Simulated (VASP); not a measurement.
# SbPt (Fm-3m) in VASP: a series of runs

SbPt is run at these levels: RPBE, LDA; tasks: relaxation of cell and atoms.

Everything below comes from runs of VASP 6.6.1. Logs are shortened: lines on timing, memory, paths and dates and some standing lists are left out, and cuts for length are marked.

### 1 The cell of the first run

Symmetry: Fm-3m, No. 225, cubic system. Conventional cell: a = 5.637 Å, b = 5.637 Å, c = 5.637 Å, α = 90.00°, β = 90.00°, γ = 90.00°. Pt (site symmetry m-3m) has 6 Sb at 2.82 Å within 3.7 Å. Within 3.7 Å of Sb (site symmetry m-3m) lie 6 Pt at 2.82 Å.

### 2 Relaxation of cell and atoms, RPBE

INCAR

```
SYSTEM = SbPt
ALGO     = Normal         ! electronic algorithm
EDIFF    = 1E-7           ! SCF threshold, eV
EDIFFG   = -0.01          ! ionic threshold
ENCUT    = 500            ! plane-wave cutoff, eV
GGA      = RP             ! functional
GGA_COMPAT= .FALSE.      
IBRION   = 2              ! ionic algorithm
ISIF     = 3              ! what is computed and relaxed
ISMEAR   = 1              ! smearing method
LASPH    = .TRUE.         ! aspherical terms in the spheres
LCHARG   = .FALSE.        ! write CHGCAR
LREAL    = .FALSE.        ! projectors in reciprocal space
LWAVE    = .FALSE.        ! write WAVECAR
NELM     = 120            ! most SCF steps
NELMIN   = 4            
NSW      = 60             ! ionic steps
PREC     = Accurate       ! precision mode
SIGMA    = 0.0709         ! smearing width, eV
```

KPOINTS

```
k-points
0
G
  6 6 6
  0 0 0
```

POSCAR

```
SbPt
1.0
    0.0000000000      2.8185200000      2.8185200000
    2.8185200000      0.0000000000      2.8185200000
    2.8185200000      2.8185200000      0.0000000000
Pt Sb
1 1
Direct
    0.0000000000      0.0000000000      0.0000000000
    0.5000000000      0.5000000000      0.5000000000
```

Potentials or basis: VASP PAW PBE potentials, release 64 (Pt, Sb).

The run is started by

```console
$ cat potpaw_PBE.64/Pt/POTCAR potpaw_PBE.64/Sb/POTCAR > POTCAR
$ mpirun -np 1 vasp_std > vasp.out
```

OUTCAR:

```text
SYSTEM = SbPt
   EDIFF = 1E-7
   EDIFFG = -0.01
   ENCUT = 500
   GGA = RP
   IBRION = 2
   ISIF = 3
   ISMEAR = 1
   LASPH = .TRUE.
   LREAL = .FALSE.
   NELM = 120
   NELMIN = 4
   NSW = 60
   PREC = Accurate

 ion  position               nearest neighbor table
   1  0.000  0.000  0.000-   2 2.82   2 2.82   2 2.82   2 2.82   2 2.82   2 2.82
   2  0.500  0.500  0.500-   1 2.82   1 2.82   1 2.82   1 2.82   1 2.82   1 2.82

  LATTYP: Found a face centered cubic cell.
 ALAT       =     5.6370400000

  Lattice vectors:

 A1 = (   0.0000000000,   2.8185200000,   2.8185200000)
 A2 = (   2.8185200000,   0.0000000000,   2.8185200000)
 A3 = (   2.8185200000,   2.8185200000,   0.0000000000)

Analysis of symmetry for initial positions (statically):
=====================================================================
 Subroutine PRICEL returns:
 Original cell was already a primitive cell.

 Routine SETGRP: Setting up the symmetry group for a
 face centered cubic supercell.

 Subroutine GETGRP returns: Found 48 space group operations
 (whereof 48 operations were pure point group operations)
 out of a pool of 48 trial point group operations.

The static configuration has the point symmetry O_h .

Analysis of symmetry for dynamics (positions and initial velocities):
=====================================================================
 Subroutine PRICEL returns:
 Original cell was already a primitive cell.

 Routine SETGRP: Setting up the symmetry group for a
 face centered cubic supercell.

 Subroutine GETGRP returns: Found 48 space group operations
 (whereof 48 operations were pure point group operations)
 out of a pool of 48 trial point group operations.

The dynamic configuration has the point symmetry O_h .

 Subroutine INISYM returns: Found 48 space group operations
 (whereof 48 operations are pure point group operations),
 and found     1 'primitive' translations

----------------------------------------------------------------------------------------

                                     Primitive cell

  volume of cell :      44.7810

  direct lattice vectors                    reciprocal lattice vectors
     0.000000000  2.818520000  2.818520000    -0.177398067  0.177398067  0.177398067
     2.818520000  0.000000000  2.818520000     0.177398067 -0.177398067  0.177398067
     2.818520000  2.818520000  0.000000000     0.177398067  0.177398067 -0.177398067

  length of vectors
     3.985989210  3.985989210  3.985989210     0.307262465  0.307262465  0.307262465

  position of ions in fractional coordinates (direct lattice)
     0.000000000  0.000000000  0.000000000
     0.500000000  0.500000000  0.500000000

  ion indices of the primitive-cell ions
   primitive index   ion index
                 1           1
                 2           2

----------------------------------------------------------------------------------------

 KPOINTS: k-points

Automatic generation of k-mesh.
 Grid dimensions read from file:
 generate k-points for:    6    6    6

 Generating k-lattice:

  Cartesian coordinates                     Fractional coordinates (reciprocal lattice)
    -0.029566345  0.029566345  0.029566345     0.166666667  0.000000000  0.000000000
     0.029566345 -0.029566345  0.029566345     0.000000000  0.166666667  0.000000000
     0.029566345  0.029566345 -0.029566345     0.000000000  0.000000000  0.166666667

  Length of vectors
     0.051210411  0.051210411  0.051210411

  Shift w.r.t. Gamma in fractional coordinates (k-lattice)
     0.000000000  0.000000000  0.000000000

 Subroutine IBZKPT returns following result:
 ===========================================

 Found     16 irreducible k-points:

 Following reciprocal coordinates:
            Coordinates               Weight
  0.000000  0.000000  0.000000      1.000000
  0.166667  0.000000  0.000000      8.000000
  0.333333  0.000000  0.000000      8.000000
  0.500000  0.000000  0.000000      4.000000
  0.166667  0.166667  0.000000      6.000000
  0.333333  0.166667  0.000000     24.000000
[... 8 lines left out ...]
 -0.333333  0.333333  0.166667     24.000000
 -0.333333  0.500000  0.166667     12.000000
   k-points           NKPTS =     16   k-points in BZ     NKDIM =     16   number of bands    NBANDS=     11
   number of dos      NEDOS =    301   number of ions     NIONS =      2
   total plane-waves  NPLWV =  27000
   dimension x,y,z NGX =    30 NGY =   30 NGZ =   30
   dimension x,y,z NGXF=    60 NGYF=   60 NGZF=   60
   ions per type =               1   1
   NGX,Y,Z   is equivalent  to a cutoff of  12.51, 12.51, 12.51 a.u.
   NGXF,Y,Z  is equivalent  to a cutoff of  25.02, 25.02, 25.02 a.u.
 SYSTEM =  SbPt
   PREC   = accura    normal or accurate (medium, high low for compatibility)
   ISTART =      0    job   : 0-new  1-cont  2-samecut
   ICHARG =      2    charge: 1-file 2-atom 10-const
   ISPIN  =      1    spin polarized calculation?
   LNONCOLLINEAR =      F non collinear calculations
   LSORBIT =      F    spin-orbit coupling
   LASPH  =      T    aspherical Exc in radial PAW
   ENCUT  =  500.0 eV  36.75 Ry    6.06 a.u.   7.27  7.27  7.27*2*pi/ulx,y,z
   NELM   =    120;   NELMIN=  4; NELMDL= -5     # of ELM steps
   EDIFF  = 0.1E-06   stopping-criterion for ELM
   LREAL  =      F    real-space projection
   EDIFFG = -.1E-01   stopping-criterion for IOM
   NSW    =     60    number of steps for IOM
   IBRION =      2    ionic relax: 0-MD 1-quasi-New 2-CG
   NFREE  =      1    steps in history (QN), initial steepest desc. (CG)
   ISIF   =      3    stress and relaxation
   ISYM   =      2    0-nonsym 1-usesym 2-fastsym
   POTIM  = 0.5000    time-step for ionic-motion
   TEBEG  =    0.0;   TEEND  =   0.0 temperature during run
   PSTRESS=    0.0 pullay stress
   NELECT =      15.0000    total number of electrons
   NUPDOWN=      -1.0000    fix difference up-down
   EMIN   =  10.00;   EMAX   =-10.00  energy-range for DOS
   EFERMI =   0.00;   METHOD = LEGACY
   ISMEAR =     1;   SIGMA  =   0.07  broadening in eV -4-tet -1-fermi 0-gaus
   EFERMI_NEDOS =   21; number of points for ismear=-14 and -15
   IALGO  =     38    algorithm
   IMIX   =      4    mixing-type and parameters
     AMIX     =   0.40;   BMIX     =  1.00
     AMIX_MAG =   1.60;   BMIX_MAG =  1.00
  volume/ion in A,a.u.               =      22.39       151.10
  Fermi-wavevector in a.u.,A,eV,Ry     =   1.136949  2.148521 17.587597  1.292652
  Thomas-Fermi vector in A             =   2.273654
   LORBIT       =      0    0 simple, 1 ext, 2 COOP (PROOUT), +10 PAW based schemes
   GGA     = RP    functional components
   LHFCALC =     F    Hartree Fock is set to
   AEXX    =    0.0000 exact exchange contribution
   IVDW    =     0    specifies the selected vdW correction
   LEPSILON=     F    determine dielectric tensor
   LRPA    =     F    only Hartree local field effects (RPA)
 conjugate gradient relaxation of ions
 non-spin polarized calculation
 Methfessel and Paxton  Order N= 1 SIGMA  =   0.07
  energy-cutoff  :      500.00
  volume of cell :       44.78
 maximum number of plane-waves:      1158
 NGX is ok and might be reduce to    30
   NGX = 15   NGY = 15   NGZ = 15

--------------------------------------- Ionic step        1  -------------------------------------------

 number of electron      15.0000002 magnetization

 Free energy of the ion-electron system (eV)
  ---------------------------------------------------
  ext. energy  EPLUGINS =         0.00000000
  ---------------------------------------------------
  free energy    TOTEN  =        -9.74553898 eV

  energy without entropy =       -9.74282549  energy(sigma->0) =       -9.74463448

------------------------ aborting loop because EDIFF is reached ----------------------------------------

  FORCE on cell =-STRESS in cart. coord.  units (eV):
  Direction    XX          YY          ZZ          XY          YZ          ZX
  --------------------------------------------------------------------------------------
  -------------------------------------------------------------------------------------
  Total       -0.9649305     -0.9649305     -0.9649305     -0.0000000      0.0000000     -0.0000000
  in kB      -34.5233769    -34.5233769    -34.5233769     -0.0000000      0.0000000     -0.0000000
  external PRESSURE =     -34.5233769 kB  Pullay stress =       0.0000000 kB

 VOLUME and BASIS-vectors are now :
 -----------------------------------------------------------------------------
  energy-cutoff  :      500.00
  volume of cell :       44.78
      direct lattice vectors                 reciprocal lattice vectors
     0.000000000  2.818520000  2.818520000    -0.177398067  0.177398067  0.177398067
     2.818520000  0.000000000  2.818520000     0.177398067 -0.177398067  0.177398067
     2.818520000  2.818520000  0.000000000     0.177398067  0.177398067 -0.177398067
[... 37 lines left out ...]
 POSITION                                       TOTAL-FORCE (eV/Angst)
 -----------------------------------------------------------------------------------
      2.75292      2.75292      5.50584         0.000000      0.000000     -0.000000
      2.75292      2.75292      2.75292        -0.000000     -0.000000      0.000000
 -----------------------------------------------------------------------------------
    total drift:                                0.000000      0.000000      0.000000

  FREE ENERGIE OF THE ION-ELECTRON SYSTEM (eV)
  ---------------------------------------------------
  free  energy   TOTEN  =        -9.7381218220 eV

  energy  without entropy=       -9.7351397128  energy(sigma->0) =       -9.73712779

--------------------------------------- Ionic step        3  -------------------------------------------

 number of electron      15.0000000 magnetization

 Free energy of the ion-electron system (eV)
  ---------------------------------------------------
  ext. energy  EPLUGINS =         0.00000000
  ---------------------------------------------------
  free energy    TOTEN  =        -9.76157656 eV

  energy without entropy =       -9.75846411  energy(sigma->0) =       -9.76053908

 E-fermi :   8.8831     XC(G=0): -11.0971

 val. band max:        8.8723958597   @ k =   0.5000   0.3333   0.0000
 cond. band min:       8.9137900788   @ k =  -0.3333   0.3333   0.1667
 fundamental gap:      0.0413942191
 Fermi energy:         8.8830670494

 k-point     1 :       0.0000    0.0000    0.0000
  band No.  band energies     occupation
      1      -3.0791      2.00000
      2       5.7256      2.00000
      3       5.7256      2.00000
      4       5.7256      2.00000
      5       5.7782      2.00000
      6       5.7782      2.00000
      7      10.1290     -0.00000
      8      10.1290     -0.00000
      9      10.1290     -0.00000
     10      13.3268      0.00000
     11      16.9813      0.00000

 k-point     2 :       0.1667    0.0000    0.0000
  band No.  band energies     occupation
      1      -2.6764      2.00000
      2       5.3081      2.00000
      3       5.3081      2.00000
      4       5.3230      2.00000
      5       5.8885      2.00000
      6       5.8885      2.00000
      7       8.3032      2.00000
      8      10.8909      0.00000
      9      10.8909      0.00000
     10      14.9738      0.00000
     11      16.5153      0.00000
[... 216 lines left out ...]
 POSITION                                       TOTAL-FORCE (eV/Angst)
 -----------------------------------------------------------------------------------
      0.00000      0.00000     -0.00000        -0.000000     -0.000000      0.000000
      2.78824      2.78824      2.78824         0.000000      0.000000     -0.000000
 -----------------------------------------------------------------------------------
    total drift:                               -0.000000      0.000000      0.000000

  FREE ENERGIE OF THE ION-ELECTRON SYSTEM (eV)
  ---------------------------------------------------
  free  energy   TOTEN  =        -9.7615765615 eV

  energy  without entropy=       -9.7584641130  energy(sigma->0) =       -9.76053908

 reached required accuracy - stopping structural energy minimisation
```

It took 34 s on 1 thread of Intel Xeon Platinum 8259CL at 2.50GHz (Skylake/Cascade Lake), shared host; peak memory 0.18 GiB.

Results:

```yaml
Free_energy: -9.7616 eV
Relaxed_volume: 21.68 Å³/atom
Relaxed_cell: a = 3.943 Å, b = 3.943 Å, c = 3.943 Å, α = 60.00°, β = 60.00°, γ = 60.00°
Space_group_after_relaxing_to_0.1_Å: Fm-3m (No. 225)
Energy_gained_by_relaxing: 8.0 meV/atom
Ionic_steps: 3
Pressure_after_relaxing: 0.0 GPa
Band_gap_on_the_k_mesh: zero (an odd number of electrons rules out a gap without spin polarisation)
```

The path:
```csv
step,energy change (eV),largest force (eV/Å),pressure (GPa),volume (Å³)
1,0.0000,0.0000,-3.45,44.78
2,0.0074,0.0000,4.84,41.73
3,-0.0160,0.0000,-0.02,43.35
```

Final structure:
```
Pt Sb
1.0
     0.00000    2.78824    2.78824
     2.78824    0.00000    2.78824
     2.78824    2.78824    0.00000
Pt Sb
1 1
Direct
  0.00000 0.00000 0.00000
  0.50000 0.50000 0.50000
```

Caveat: the PAW data sets were made with another functional, which shifts forces and pressure a little; spin-orbit coupling is left out, which moves the levels of the heavy elements.

### 3 Relaxation of cell and atoms, LDA

INCAR

```
PREC = Accurate
ENCUT = 500
EDIFF = 1E-7
ISMEAR = 1
SIGMA = 0.0709
LREAL = F
LASPH = T
NELM = 120
ALGO = Normal
ISIF = 3
LWAVE = F
LCHARG = F
IBRION = 2
NSW = 60
EDIFFG = -0.01
GGA_COMPAT = F
NELMIN = 4
```

KPOINTS

```
Automatic mesh
0
Gamma
  6 6 6
```

POSCAR is that of step 2.

Potentials or basis: VASP PAW LDA potentials, release 64 (Pt, Sb).

The run is started by

```console
$ cat potpaw_LDA.64/Pt/POTCAR potpaw_LDA.64/Sb/POTCAR > POTCAR
$ mpirun -np 1 vasp_std > vasp.out
```

OUTCAR:

```text
PREC = Accurate
   ENCUT = 500
   EDIFF = 1E-7
   ISMEAR = 1
   LREAL = F
   LASPH = T
   NELM = 120
   ISIF = 3
   IBRION = 2
   NSW = 60
   EDIFFG = -0.01
   NELMIN = 4

 ion  position               nearest neighbor table
   1  0.000  0.000  0.000-   2 2.82   2 2.82   2 2.82   2 2.82   2 2.82   2 2.82
   2  0.500  0.500  0.500-   1 2.82   1 2.82   1 2.82   1 2.82   1 2.82   1 2.82

  LATTYP: Found a face centered cubic cell.
 ALAT       =     5.6370400000

  Lattice vectors:

 A1 = (   0.0000000000,   2.8185200000,   2.8185200000)
 A2 = (   2.8185200000,   0.0000000000,   2.8185200000)
 A3 = (   2.8185200000,   2.8185200000,   0.0000000000)

Analysis of symmetry for initial positions (statically):
=====================================================================
 Subroutine PRICEL returns:
 Original cell was already a primitive cell.

[... 211 lines left out ...]
      3       8.0967      2.00000
      4       8.0967      2.00000
      5       8.3372      2.00000
      6       8.3372      2.00000
      7      14.0131      0.00000
      8      14.0131      0.00000
      9      14.0131      0.00000
     10      19.6749      0.00000
     11      19.8198      0.00000
[... 387 lines left out ...]
--------------------------------------- Ionic step        7  -------------------------------------------

 number of electron      15.0000000 magnetization

 Free energy of the ion-electron system (eV)
  ---------------------------------------------------
  ext. energy  EPLUGINS =         0.00000000
  ---------------------------------------------------
  free energy    TOTEN  =       -12.84553175 eV

  energy without entropy =      -12.84351157  energy(sigma->0) =      -12.84485836

 E-fermi :   9.7594     XC(G=0): -11.7403

 val. band max:        9.7395834880   @ k =   0.5000   0.3333   0.0000
 cond. band min:       9.8044432964   @ k =  -0.3333   0.3333   0.1667
 fundamental gap:      0.0648598084
 Fermi energy:         9.7594178839

 k-point     1 :       0.0000    0.0000    0.0000
  band No.  band energies     occupation
      1      -2.8429      2.00000
      2       6.3002      2.00000
      3       6.3002      2.00000
      4       6.3002      2.00000
      5       6.3748      2.00000
      6       6.3748      2.00000
      7      11.1072     -0.00000
      8      11.1072     -0.00000
      9      11.1072     -0.00000
     10      15.0102      0.00000
     11      17.6323      0.00000
[... 237 lines left out ...]
  FREE ENERGIE OF THE ION-ELECTRON SYSTEM (eV)
  ---------------------------------------------------
  free  energy   TOTEN  =       -12.8455317484 eV

  energy  without entropy=      -12.8435115703  energy(sigma->0) =      -12.84485836

 reached required accuracy - stopping structural energy minimisation
```

OSZICAR:

```text
N       E                     dE             d eps       ncg     rms          rms(c)
DAV:   1     0.709675320833E+02    0.70968E+02   -0.59508E+03   352   0.109E+03
DAV:   2    -0.101227656052E+02   -0.81090E+02   -0.76134E+02   457   0.206E+02
DAV:   3    -0.128637097168E+02   -0.27409E+01   -0.27043E+01   397   0.425E+01
[... 64 lines left out ...]
DAV:   2    -0.128455667576E+02    0.35422E-03   -0.21299E-03   355   0.459E-01    0.391E-02
DAV:   3    -0.128455380244E+02    0.28733E-04   -0.87905E-05   358   0.980E-02    0.205E-02
DAV:   4    -0.128455318283E+02    0.61961E-05   -0.25442E-05   369   0.312E-02    0.532E-03
DAV:   5    -0.128455316635E+02    0.16482E-06   -0.11576E-06   355   0.971E-03    0.475E-03
DAV:   6    -0.128455317484E+02   -0.84910E-07   -0.12670E-07   218   0.305E-03
   7 F= -.12845532E+02 E0= -.12844858E+02  d E =-.256994E-04
```

CONTCAR:

```text
SbPt
   1.00000000000000
    -0.0000000000000000    2.7179626660982734    2.7179626660982734
     2.7179626660982734    0.0000000000000000    2.7179626660982734
     2.7179626660982734    2.7179626660982734    0.0000000000000000
  Pt              Sb
     1     1
Direct
     0.0000000000000000    0.0000000000000000    0.0000000000000000
     0.5000000000000000    0.5000000000000000    0.5000000000000000

  0.00000000E+00  0.00000000E+00  0.00000000E+00
  0.00000000E+00  0.00000000E+00  0.00000000E+00
```

Wall time 57 s (1 thread of Intel Xeon Platinum 8259CL at 2.50GHz (Skylake/Cascade Lake), shared host); peak memory 0.16 GiB.

What came out:

```
Free energy                           : -12.8455 eV
Relaxed volume                        : 20.08 Å³/atom
Relaxed cell                          : a = 3.844 Å, b = 3.844 Å, c = 3.844 Å, α = 60.00°, β = 60.00°, γ = 60.00°
Space group after relaxing (to 0.1 Å) : Fm-3m (No. 225)
Energy gained by relaxing             : 100.6 meV/atom
Ionic steps                           : 7
Pressure after relaxing               : 0.0 GPa
Band gap on the k mesh                : zero (an odd number of electrons rules out a gap without spin polarisation)
```

The path:
| step | energy change (eV) | largest force (eV/Å) | pressure (GPa) | volume (Å³) |
| --- | --- | --- | --- | --- |
| 1 | 0.0000 | 0.0000 | -12.48 | 44.78 |
| 2 | 0.3321 | 0.0000 | 34.68 | 34.40 |
| 3 | -0.2008 | 0.0000 | -0.67 | 40.34 |
| 4 | -0.2012 | 0.0000 | -0.15 | 40.20 |
| 5 | -0.2012 | 0.0000 | 0.18 | 40.11 |
| 6 | -0.2011 | 0.0000 | -0.26 | 40.23 |
| 7 | -0.2012 | 0.0000 | -0.01 | 40.16 |

Final structure:
```
CELL_PARAMETERS angstrom
0.00000 2.71796 2.71796
2.71796 0.00000 2.71796
2.71796 2.71796 0.00000
ATOMIC_POSITIONS crystal
Pt 0.00000 0.00000 0.00000
Sb 0.50000 0.50000 0.50000
```

Caveat: spin-orbit coupling is left out, which moves the levels of the heavy elements.

The gap in the log of VASP goes by the Fermi energy; the results here count the filled bands.